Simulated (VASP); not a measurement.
NiO: single point with PBE

NiO:

```
Ni O
1.0
     0.00000    4.18000    4.18000
     2.09000    0.00000    2.09000
     2.09000    2.09000    0.00000
Ni O
2 2
Direct
  0.25000 0.50000 0.50000
  0.75000 0.50000 0.50000
  0.00000 0.00000 0.00000
  0.50000 0.00000 0.00000
```

```json
{"Program": "VASP 6.6.1", "Task": "single point", "Functional": "PBE", "Potentials or basis": "VASP PAW PBE potentials, release 64 (Ni, O)", "Cutoff": "600 eV", "k mesh": "5 × 9 × 9", "Occupations": "gaussian, width 0.02 eV", "Spin": "no spin polarisation"}
```

| Quantity | Value |
| --- | --- |
| Pressure | -3.3 GPa |
| Band gap on the k mesh | zero (bands 16 and 17 overlap by 0.49 eV) |

Levels at points of the mesh, in eV from the Fermi level:
```csv
k point,band 14,band 15,band 16,band 17,band 18,band 19
"(0.00, 0.00, 0.00)",-1.02,-1.02,-0.66,1.29,1.29,1.64
```

It took 100 s on 1 thread of Intel(R) Xeon(R) 6975P-C (Granite Rapids), with other jobs on the host, peak memory 0.31 GiB.

Caveat: the cell stands under tension; the run has no spin polarisation; semilocal functionals often make such compounds metallic where correlation or magnetic order opens a gap, which also shifts bond lengths. Spin polarisation is off, so any magnetic state and its effect on volume and gap are missing.
